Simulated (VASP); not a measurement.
Input of a VASP 6.6.1 run:

The input INCAR:

```
  PREC = Accurate
  ENCUT = 400
  EDIFF = 1E-6
  ISMEAR = 0
  SIGMA = 0.05
  LREAL = False
  LASPH = True
  NELM = 120
  ALGO = Normal
  ISIF = 2
  LWAVE = False
  LCHARG = False
  LDIPOL = True
  IDIPOL = 3
  DIPOL = 0.5 0.5 0.500
  NBANDS = 49
  GGA_COMPAT = False
  NELMDL = -8
```

File KPOINTS:

```
regular mesh
0
Gamma
  9 9 1
```

File POSCAR:

```
MoSe2
1.0
    3.2693322436      0.0000000000      0.0000000000
   -1.6346661218      2.8313247764      0.0000000000
    0.0000000000      0.0000000000     31.4378149134
Se Mo
6 3
Direct
    0.6666666667      0.3333333333      0.2385661987
    0.6666666667      0.3333333333      0.3444455589
    0.3333333333      0.6666666667      0.4470603199
    0.3333333333      0.6666666667      0.5529396801
    0.6666666667      0.3333333333      0.6555544411
    0.6666666667      0.3333333333      0.7614338013
    0.3333333333      0.6666666667      0.2915058788
    0.6666666667      0.3333333333      0.5000000000
    0.3333333333      0.6666666667      0.7084941212
```

Potentials or basis: VASP PAW LDA potentials, release 64 (Se, Mo_sv).

Launch:

```sh
$ cat potpaw_LDA.64/Se/POTCAR potpaw_LDA.64/Mo_sv/POTCAR > POTCAR
$ mpirun -np 1 vasp_std > vasp.out
```

(1) Predict the largest force.

(2) Predict the band gap on the k mesh.

## Answers

(1) 0.227 eV/Å.

(2) 1.14 eV (least direct gap 1.52 eV).

The LDA single point behind this (9 atoms in its input) took 8.4 min (wall time) on one MPI rank of AMD EPYC 7R13. The host was shared with other jobs, which can slow a run.
